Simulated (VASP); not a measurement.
A run of VASP 6.6.1:

File INCAR:

```
SYSTEM = BaTiO3
PREC     = Accurate       ! precision mode
ENCUT    = 600            ! plane-wave cutoff, eV
EDIFF    = 1E-6           ! SCF threshold, eV
ISMEAR   = 0              ! smearing method
SIGMA    = 0.01           ! smearing width, eV
LREAL    = .False.        ! projectors in reciprocal space
LASPH    = .True.         ! aspherical terms in the spheres
NELM     = 120            ! most SCF steps
ALGO     = Normal         ! electronic algorithm
ISIF     = 2              ! what is computed and relaxed
LWAVE    = .False.        ! write WAVECAR
LCHARG   = .False.        ! write CHGCAR
GGA      = PE             ! functional
NBANDS   = 28             ! bands
GGA_COMPAT= .False.
```

Contents of KPOINTS:

```
Automatic mesh
0
Gamma
  6 6 6
  0 0 0
```

POSCAR

```
BaTiO3
1.0
    3.9940959631      0.0000000000      0.0000000000
    0.0000000000      3.9940959631      0.0000000000
    0.0000000000      0.0000000000      3.9940959631
Ba Ti O
1 1 3
Direct
    0.5000000000      0.5000000000      0.5000000000
    0.0000000000      0.0000000000      0.0000000000
    0.5000000000      0.0000000000      0.0000000000
    0.0000000000      0.5000000000      0.0000000000
    0.0000000000      0.0000000000      0.5000000000
```

Potentials or basis: VASP PAW PBE potentials, release 64 (Ba_sv, Ti_sv, O).

Run with:

```console
$ cat potpaw_PBE.64/Ba_sv/POTCAR potpaw_PBE.64/Ti_sv/POTCAR potpaw_PBE.64/O/POTCAR > POTCAR
$ mpirun -np 1 vasp_std > vasp.out
```

Hardware: 1 thread of Intel(R) Xeon(R) Processor (Emerald Rapids), with other jobs on the host.

**Question.** How long does it take, and how much memory?

**Answer.** It took 43 s on 1 thread of Intel(R) Xeon(R) Processor (Emerald Rapids) (shared host), peak memory 0.2 GiB. Counts: scf iterations 17, k points 20.
